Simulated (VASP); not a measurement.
# CmTe (Pm-3m) in VASP: single point with PBE+U

Aim: the single point of CmTe with PBE+U.

Everything below comes from runs of VASP 6.6.1. Logs are shortened: lines on timing, memory, paths and dates and some standing lists are left out, and cuts for length are marked.

## 1. The cell of the first run

Symmetry: Pm-3m, No. 221, cubic system. The conventional cell has a = 3.859 Å, b = 3.859 Å, c = 3.859 Å, α = 90.00°, β = 90.00°, γ = 90.00°. Cm (site symmetry m-3m) has 8 Te at 3.34 Å and 6 Cm at 3.86 Å within 4.4 Å. Te (site symmetry m-3m) has 8 Cm at 3.34 Å and 6 Te at 3.86 Å within 4.4 Å.

## 2. Single point, PBE+U, collinear spin

Input file INCAR:

```
SYSTEM = CmTe
ALGO = Normal ; EDIFF = 1E-6
ENCUT = 500 ; GGA = PE
GGA_COMPAT = .False. ; ISIF = 2
ISMEAR = 0 ; ISPIN = 2
LASPH = .True. ; LCHARG = .False.
LDAU = .True. ; LDAUJ = 0 0
LDAUL = 3 -1 ; LDAUPRINT = 1
LDAUTYPE = 2 ; LDAUU = 4 0
LMAXMIX = 6 ; LORBIT = 11
LREAL = .False. ; LWAVE = .False.
MAGMOM = 7 -7 0 0 ; NBANDS = 36
NELM = 200 ; PREC = Accurate
SIGMA = 0.05
```

Input file KPOINTS:

```
k-points
0
Gamma
  8 8 4
  0 0 0
```

Input file POSCAR:

```
CmTe
1.0
    3.8591968874      0.0000000000      0.0000000000
    0.0000000000      3.8591968874      0.0000000000
    0.0000000000      0.0000000000      7.7183937748
Cm Te
2 2
Direct
    0.0000000000      0.0000000000      0.0000000000
    0.0000000000      0.0000000000      0.5000000000
    0.5000000000      0.5000000000      0.2500000000
    0.5000000000      0.5000000000      0.7500000000
```

Potentials or basis: VASP PAW PBE potentials, release 64 (Cm, Te).

Launch:

```console
$ cat potpaw_PBE.64/Cm/POTCAR potpaw_PBE.64/Te/POTCAR > POTCAR
$ mpirun -np 1 vasp_std > vasp.out
```

OUTCAR:

```text
SYSTEM = CmTe
   EDIFF = 1E-6
   ENCUT = 500
   GGA = PE
   ISIF = 2
   ISMEAR = 0
   ISPIN = 2
   LASPH = .True.
   LORBIT = 11
   LREAL = .False.
   NELM = 200
   PREC = Accurate

 ion  position               nearest neighbor table
   1  0.000  0.000  0.000-   3 3.34   4 3.34   3 3.34   4 3.34   3 3.34   4 3.34   3 3.34   4 3.34

   2  0.000  0.000  0.500-   3 3.34   4 3.34   3 3.34   4 3.34   3 3.34   4 3.34   3 3.34   4 3.34

   3  0.500  0.500  0.250-   1 3.34   2 3.34   1 3.34   2 3.34   1 3.34   2 3.34   1 3.34   2 3.34

   4  0.500  0.500  0.750-   1 3.34   2 3.34   1 3.34   2 3.34   1 3.34   2 3.34   1 3.34   2 3.34

  LATTYP: Found a simple tetragonal cell.
 ALAT       =     3.8591968874
 C/A-ratio  =     2.0000000000

  Lattice vectors:

 A1 = (   3.8591968874,   0.0000000000,   0.0000000000)
 A2 = (   0.0000000000,   3.8591968874,   0.0000000000)
 A3 = (   0.0000000000,   0.0000000000,   7.7183937748)

Analysis of symmetry for initial positions (statically):
=====================================================================
 Subroutine PRICEL returns following result:

  LATTYP: Found a simple cubic cell.
 ALAT       =     3.8591968874
[... 12 lines left out ...]
 Subroutine GETGRP returns: Found 16 space group operations
 (whereof 16 operations were pure point group operations)
 out of a pool of 16 trial point group operations.

The static configuration has the point symmetry D_4h.

Analysis of symmetry for dynamics (positions and initial velocities):
=====================================================================
 Subroutine PRICEL returns following result:

  LATTYP: Found a simple cubic cell.
 ALAT       =     3.8591968874
[... 12 lines left out ...]
 Subroutine GETGRP returns: Found 16 space group operations
 (whereof 16 operations were pure point group operations)
 out of a pool of 16 trial point group operations.

The dynamic configuration has the point symmetry D_4h.

Analysis of structural, dynamic, and magnetic symmetry:
=====================================================================
 Subroutine PRICEL returns following result:

  LATTYP: Found a simple cubic cell.
 ALAT       =     3.8591968874
[... 12 lines left out ...]
 Subroutine GETGRP returns: Found 16 space group operations
 (whereof 16 operations were pure point group operations)
 out of a pool of 16 trial point group operations.

The overall configuration has the point symmetry D_4h.

 Subroutine INISYM returns: Found 16 space group operations
 (whereof 16 operations are pure point group operations),
 and found     2 'primitive' translations

----------------------------------------------------------------------------------------

                                     Primitive cell

  volume of cell :      57.4766

[... 172 lines left out ...]

atom =   2  type =  1  l = 3

 onsite density matrix

spin component  1

  0.0046 -0.0000  0.0011  0.0000 -0.0000  0.0000  0.0000
 -0.0000  0.0219 -0.0000 -0.0000 -0.0000  0.0000 -0.0000
  0.0011 -0.0000  0.0045 -0.0000  0.0000 -0.0000  0.0000
  0.0000 -0.0000 -0.0000  0.0082 -0.0000  0.0000 -0.0000
 -0.0000 -0.0000  0.0000 -0.0000  0.0045 -0.0000 -0.0011
  0.0000  0.0000 -0.0000  0.0000 -0.0000  0.0035 -0.0000
  0.0000 -0.0000  0.0000 -0.0000 -0.0011 -0.0000  0.0046

spin component  2

  0.9895  0.0000 -0.0003 -0.0000  0.0000 -0.0000 -0.0000
  0.0000  0.9961  0.0000 -0.0000 -0.0000 -0.0000 -0.0000
 -0.0003  0.0000  0.9894 -0.0000  0.0000  0.0000 -0.0000
 -0.0000 -0.0000 -0.0000  0.9890  0.0000 -0.0000  0.0000
  0.0000 -0.0000  0.0000  0.0000  0.9894  0.0000  0.0003
 -0.0000 -0.0000  0.0000 -0.0000  0.0000  0.9898  0.0000
 -0.0000 -0.0000 -0.0000  0.0000  0.0003  0.0000  0.9895

 occupancies and eigenvectors

  o =  0.0035  v = -0.0000  0.0000  0.0000 -0.0000  0.0000  1.0000  0.0000  0.0000  0.0000  0.0000  0.0000  0.0000  0.0000  0.0000      0.0000  0.0000  0.0000  0.0000  0.0000  0.0000  0.0000  0.0000  0.0000  0.0000  0.0000  0.0000  0.0000  0.0000
  o =  0.0035  v = -0.0004 -0.0000  0.0004  0.0000 -0.7223  0.0000 -0.6916  0.0000  0.0000  0.0000  0.0000  0.0000  0.0000  0.0000      0.0000  0.0000  0.0000  0.0000  0.0000  0.0000  0.0000  0.0000  0.0000  0.0000  0.0000  0.0000  0.0000  0.0000
  o =  0.0035  v =  0.6916 -0.0000 -0.7223 -0.0000 -0.0004  0.0000 -0.0004  0.0000  0.0000  0.0000  0.0000  0.0000  0.0000  0.0000      0.0000  0.0000  0.0000  0.0000  0.0000  0.0000  0.0000  0.0000  0.0000  0.0000  0.0000  0.0000  0.0000  0.0000
  o =  0.0057  v =  0.7221  0.0000  0.6914  0.0000  0.0162  0.0000 -0.0169  0.0000  0.0000  0.0000  0.0000  0.0000  0.0000  0.0000      0.0000  0.0000  0.0000  0.0000  0.0000  0.0000  0.0000  0.0000  0.0000  0.0000  0.0000  0.0000  0.0000  0.0000
  o =  0.0057  v =  0.0169 -0.0000  0.0162 -0.0000 -0.6914 -0.0000  0.7221  0.0000  0.0000  0.0000  0.0000  0.0000  0.0000  0.0000      0.0000  0.0000  0.0000  0.0000  0.0000  0.0000  0.0000  0.0000  0.0000  0.0000  0.0000  0.0000  0.0000  0.0000
  o =  0.0082  v =  0.0000 -0.0000  0.0000 -1.0000 -0.0000 -0.0000 -0.0000  0.0000  0.0000  0.0000  0.0000  0.0000  0.0000  0.0000      0.0000  0.0000  0.0000  0.0000  0.0000  0.0000  0.0000  0.0000  0.0000  0.0000  0.0000  0.0000  0.0000  0.0000
  o =  0.0219  v = -0.0000  1.0000 -0.0000 -0.0000 -0.0000  0.0000  0.0000  0.0000  0.0000  0.0000  0.0000  0.0000  0.0000  0.0000      0.0000  0.0000  0.0000  0.0000  0.0000  0.0000  0.0000  0.0000  0.0000  0.0000  0.0000  0.0000  0.0000  0.0000
  o =  0.9890  v =  0.0000  0.0000  0.0000  0.0000  0.0000  0.0000  0.0000  0.0000  0.0000 -0.0000  1.0000  0.0000  0.0000 -0.0000      0.0000  0.0000  0.0000  0.0000  0.0000  0.0000  0.0000  0.0000  0.0000  0.0000  0.0000  0.0000  0.0000  0.0000
  o =  0.9892  v =  0.0000  0.0000  0.0000  0.0000  0.0000  0.0000  0.0000 -0.6532  0.0000 -0.7572 -0.0000  0.0000 -0.0000 -0.0000      0.0000  0.0000  0.0000  0.0000  0.0000  0.0000  0.0000  0.0000  0.0000  0.0000  0.0000  0.0000  0.0000  0.0000
  o =  0.9892  v =  0.0000  0.0000  0.0000  0.0000  0.0000  0.0000  0.0000  0.0000  0.0000 -0.0000  0.0000 -0.7572  0.0000  0.6532      0.0000  0.0000  0.0000  0.0000  0.0000  0.0000  0.0000  0.0000  0.0000  0.0000  0.0000  0.0000  0.0000  0.0000
  o =  0.9898  v =  0.0000  0.0000  0.0000  0.0000  0.0000  0.0000  0.0000  0.0000 -0.0000 -0.0000  0.0000 -0.6532  0.0000 -0.7572      0.0000  0.0000  0.0000  0.0000  0.0000  0.0000  0.0000  0.0000  0.0000  0.0000  0.0000  0.0000  0.0000  0.0000
  o =  0.9898  v =  0.0000  0.0000  0.0000  0.0000  0.0000  0.0000  0.0000 -0.7572 -0.0000  0.6532  0.0000 -0.0000  0.0000  0.0000      0.0000  0.0000  0.0000  0.0000  0.0000  0.0000  0.0000  0.0000  0.0000  0.0000  0.0000  0.0000  0.0000  0.0000
  o =  0.9898  v =  0.0000  0.0000  0.0000  0.0000  0.0000  0.0000  0.0000  0.0000 -0.0000 -0.0000 -0.0000  0.0000  1.0000  0.0000      0.0000  0.0000  0.0000  0.0000  0.0000  0.0000  0.0000  0.0000  0.0000  0.0000  0.0000  0.0000  0.0000  0.0000
  o =  0.9961  v =  0.0000  0.0000  0.0000  0.0000  0.0000  0.0000  0.0000  0.0000  1.0000  0.0000 -0.0000  0.0000  0.0000 -0.0000      0.0000  0.0000  0.0000  0.0000  0.0000  0.0000  0.0000  0.0000  0.0000  0.0000  0.0000  0.0000  0.0000  0.0000

 number of electron      48.0000000 magnetization      -0.0000000

 Free energy of the ion-electron system (eV)
  ---------------------------------------------------
  ext. energy  EPLUGINS =         0.00000000
  ---------------------------------------------------
  free energy    TOTEN  =       -45.29107283 eV

  energy without entropy =      -45.28847334  energy(sigma->0) =      -45.28977309

 E-fermi :   9.8144     XC(G=0): -10.5824

 val. band max:        9.8078636142   @ k =   0.3750   0.3750   0.5000
 cond. band min:       9.8211334599   @ k =   0.1250   0.0000   0.2500
 fundamental gap:      0.0132698457
 Fermi energy:         9.8143973959

 spin component 1

 k-point     1 :       0.0000    0.0000    0.0000
  band No.  band energies     occupation
      1     -43.2081      1.00000
      2     -39.3295      1.00000
      3     -13.0297      1.00000
      4     -12.8716      1.00000
      5     -12.8716      1.00000
      6     -10.1936      1.00000
[... 1865 lines left out ...]
     35      12.7063      0.00000
     36      12.7949      0.00000

 [... further k-points ...]

------------------------ aborting loop because EDIFF is reached ----------------------------------------

  FORCE on cell =-STRESS in cart. coord.  units (eV):
  Direction    XX          YY          ZZ          XY          YZ          ZX
  --------------------------------------------------------------------------------------
  -------------------------------------------------------------------------------------
  Total       -0.1614067     -0.1614067      0.2935327      0.0000000      0.0000000      0.0000000
  in kB       -2.2496319     -2.2496319      4.0911586      0.0000000      0.0000000      0.0000000
  external PRESSURE =      -0.1360351 kB  Pullay stress =       0.0000000 kB

 VOLUME and BASIS-vectors are now :
 -----------------------------------------------------------------------------
  energy-cutoff  :      500.00
  volume of cell :      114.95
      direct lattice vectors                 reciprocal lattice vectors
     3.859196887  0.000000000  0.000000000     0.259121270  0.000000000  0.000000000
     0.000000000  3.859196887  0.000000000     0.000000000  0.259121270  0.000000000
     0.000000000  0.000000000  7.718393775     0.000000000  0.000000000  0.129560635

 POSITION                                       TOTAL-FORCE (eV/Angst)
 -----------------------------------------------------------------------------------
      0.00000      0.00000      0.00000         0.000000      0.000000     -0.000000
      0.00000      0.00000      3.85920         0.000000      0.000000     -0.000000
      1.92960      1.92960      1.92960        -0.000000      0.000000      0.000000
      1.92960      1.92960      5.78880        -0.000000      0.000000     -0.000000
 -----------------------------------------------------------------------------------
    total drift:                               -0.000000     -0.000000      0.000000

  FREE ENERGIE OF THE ION-ELECTRON SYSTEM (eV)
  ---------------------------------------------------
  free  energy   TOTEN  =       -45.2910728264 eV

  energy  without entropy=      -45.2884733450  energy(sigma->0) =      -45.28977309

 total charge

# of ion       s       p       d       f       tot
--------------------------------------------------
    1        2.159   6.202   0.771   6.969  16.100
    2        2.159   6.202   0.771   6.969  16.100
    3        1.348   2.064   0.036   0.000   3.449
    4        1.348   2.064   0.036   0.000   3.449
--------------------------------------------------
tot          7.014  16.531   1.614  13.938  39.097

 magnetization (x)

# of ion       s       p       d       f       tot
--------------------------------------------------
    1        0.031  -0.096   0.364   6.867   7.167
    2       -0.031   0.096  -0.364  -6.867  -7.167
    3        0.000   0.000   0.000   0.000   0.000
    4        0.000   0.000   0.000   0.000   0.000
--------------------------------------------------
tot          0.000   0.000   0.000  -0.000  -0.000
```

Run time: 18 min. Hardware: 1 thread of Intel Xeon 8259CL, shared host; peak memory 0.43 GiB.

What came out:

| Quantity | Value |
| --- | --- |
| Free energy | -45.2911 eV |
| Pressure | 0.0 GPa |
| Band gap on the k mesh | zero (filled and empty bands overlap) |
| Net moment | 0.00 μB per cell |
| Site moments | Cm +7.17, -7.17; Te +0.00 μB |
| Valence electrons inside the program's atomic spheres | Cm 16.10; Te 3.45 |

Stress tensor (GPa, compression positive):
```
-0.22  0.00  0.00
 0.00 -0.22  0.00
 0.00  0.00  0.41
```

Levels at points of the mesh, in eV from the Fermi level:
Spin up:
| k point | band 22 | band 23 | band 24 | band 25 | band 26 | band 27 |
| --- | --- | --- | --- | --- | --- | --- |
| (0.00, 0.00, 0.00) | -1.48 | -1.46 | -1.46 | -1.21 | 0.33 | 0.60 |
| (0.50, 0.00, 0.00) | -2.29 | -1.85 | -0.77 | -0.07 | 1.36 | 1.46 |
| (0.50, 0.50, 0.00) | -4.04 | -1.76 | -0.76 | 1.47 | 1.47 | 1.74 |
| (0.00, 0.00, 0.50) | -1.73 | -1.73 | -1.53 | 0.11 | 0.19 | 1.29 |
| (0.50, 0.00, 0.50) | -1.94 | -1.46 | -0.80 | 0.51 | 1.49 | 1.57 |
| (0.50, 0.50, 0.50) | -3.69 | -3.15 | -0.50 | 0.20 | 1.92 | 1.92 |
Spin down:
| k point | band 22 | band 23 | band 24 | band 25 | band 26 | band 27 |
| --- | --- | --- | --- | --- | --- | --- |
| (0.00, 0.00, 0.00) | -1.48 | -1.46 | -1.46 | -1.21 | 0.33 | 0.60 |
| (0.50, 0.00, 0.00) | -2.29 | -1.85 | -0.77 | -0.07 | 1.36 | 1.46 |
| (0.50, 0.50, 0.00) | -4.04 | -1.76 | -0.76 | 1.47 | 1.47 | 1.74 |
| (0.00, 0.00, 0.50) | -1.73 | -1.73 | -1.53 | 0.11 | 0.19 | 1.29 |
| (0.50, 0.00, 0.50) | -1.94 | -1.46 | -0.80 | 0.51 | 1.49 | 1.57 |
| (0.50, 0.50, 0.50) | -3.69 | -3.15 | -0.50 | 0.20 | 1.92 | 1.92 |

Eigenvalues of the final occupation matrices:
```
    site  spin  trace                         eigenvalues
site 1 f     1   6.93  0.99 0.99 0.99 0.99 0.99 0.99 1.00
site 1 f     2   0.05  0.00 0.00 0.00 0.01 0.01 0.01 0.02
site 2 f     1   0.05  0.00 0.00 0.00 0.01 0.01 0.01 0.02
site 2 f     2   6.93  0.99 0.99 0.99 0.99 0.99 0.99 1.00
```

Caveat: the magnetic or orbital state may not be the lowest; spin-orbit coupling is left out, which moves the levels of the heavy elements; the U is typed as a test and isn't derived for this compound.
